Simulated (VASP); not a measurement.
# Al2GaN3: single point with PBE

Crystal: Al2GaN3.

```xyz
6
Lattice="-1.4335 1.4335 6.0921 1.4335 -1.4335 6.0921 1.4335 1.4335 -6.0921" Properties=species:S:1:pos:R:3 pbc="T T T"
Al    0.0000    0.0000   10.1406
Al    0.0000    0.0000    2.0436
N     0.0000    0.0000    8.1586
N     0.0000    0.0000    0.0000
N     0.0000    0.0000    4.0256
Ga    0.0000    0.0000    6.0921
```

```yaml
Program: VASP 6.6.1
Task: single point
Functional: PBE
Potentials_or_basis: VASP PAW PBE potentials, release 64 (Al, N, Ga_d)
Cutoff: 520 eV
k_mesh: 10 × 10 × 10
Occupations: gaussian, width 0.01 eV
Spin: no spin polarisation
```

- Pressure: 17.0 GPa
- Largest force: 0.040 eV/Å
- Band gap on the k mesh: 2.97 eV (least direct gap 3.85 eV)

Forces in eV/Å, atoms in the order of the input:
```
Al   0.000  0.000  0.040
Al   0.000  0.000 -0.040
N    0.000  0.000  0.008
N    0.000  0.000  0.000
N    0.000  0.000 -0.008
Ga   0.000  0.000  0.000
```

Stress tensor (GPa, compression positive):
```
17.04  0.00  0.00
 0.00 17.04  0.00
 0.00  0.00 16.89
```

Levels at points of the mesh, in eV from the valence-band top:
```tsv
k point	band 14	band 15	band 16	band 17	band 18	band 19	band 20	band 21
(0.00, 0.00, 0.00)	-2.26	-0.15	-0.13	-0.13	3.85	5.67	6.12	6.22
(0.50, 0.00, 0.00)	-1.15	-1.04	-0.67	-0.05	5.82	7.39	7.83	9.05
(0.50, 0.50, 0.00)	-4.08	-3.78	-2.94	-2.94	2.97	6.00	6.17	6.90
(0.50, 0.50, 0.50)	-1.24	-1.24	-0.73	-0.73	3.21	5.90	6.92	7.48
```

It took 3.3 min on 1 thread of Intel(R) Xeon(R) 6975P-C (Granite Rapids), with other jobs on the host, peak memory 0.4 GiB.

Caveat: the cell stands under pressure. A k mesh can miss the band edges.
